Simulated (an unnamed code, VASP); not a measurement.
## One calculation of Ta3H, two programs

```
Ta H
1.0
     4.60981    0.00000    0.00000
    -2.30491    3.99222    0.00000
     0.00000    0.00000    3.36478
Ta H
3 1
Cartesian
  0.0000 2.6615 0.0000
  2.3049 1.3307 0.0000
  0.0000 0.0000 1.6824
  0.0000 0.0000 0.0000
```

Alike in both runs: functional PBE; k mesh 12 × 12 × 14; occupations gaussian, width 0.1 eV; no spin polarisation.

The unnamed code relaxed the structure, and its values are those at the end. VASP's run is a single point on that final structure, the one shown.

```csv
,VASP,unnamed code
version,VASP 6.6.1,unnamed code
potentials or method,"VASP PAW PBE potentials, release 64 (Ta_pv, H)","scalar-relativistic, plane waves, PAW"
plane-wave cutoff (eV),520,420
valence electrons in the cell,34,40
```

```csv
,VASP,unnamed code,unnamed code less VASP
gap on the k mesh at the Fermi level (eV),none,none,-
pressure (GPa),0.1,0.0,-0.15
```

A gap of «none» marks a metal or a gap that the smearing closes. The functional is the same, so the differences come from potentials, cutoffs and numerics. VASP's potentials hold 34 valence electrons a cell and the unnamed code's 40, so a difference there can come from the potentials and not from the codes.

Spin-orbit coupling is off throughout.

How long it took:

- unnamed code: 71 s of wall time on 1 thread of an Arm Neoverse V1, started by `dft run input.yaml --threads 1 --pin off --max-ram 2560MiB --backend cpu --events-out ev --progress --plain --runs-dir out`.

Each run was timed once on a host shared with other jobs, which can slow it. The unnamed code's time covers its whole relaxation, of 5 steps. The unnamed code was a development build.
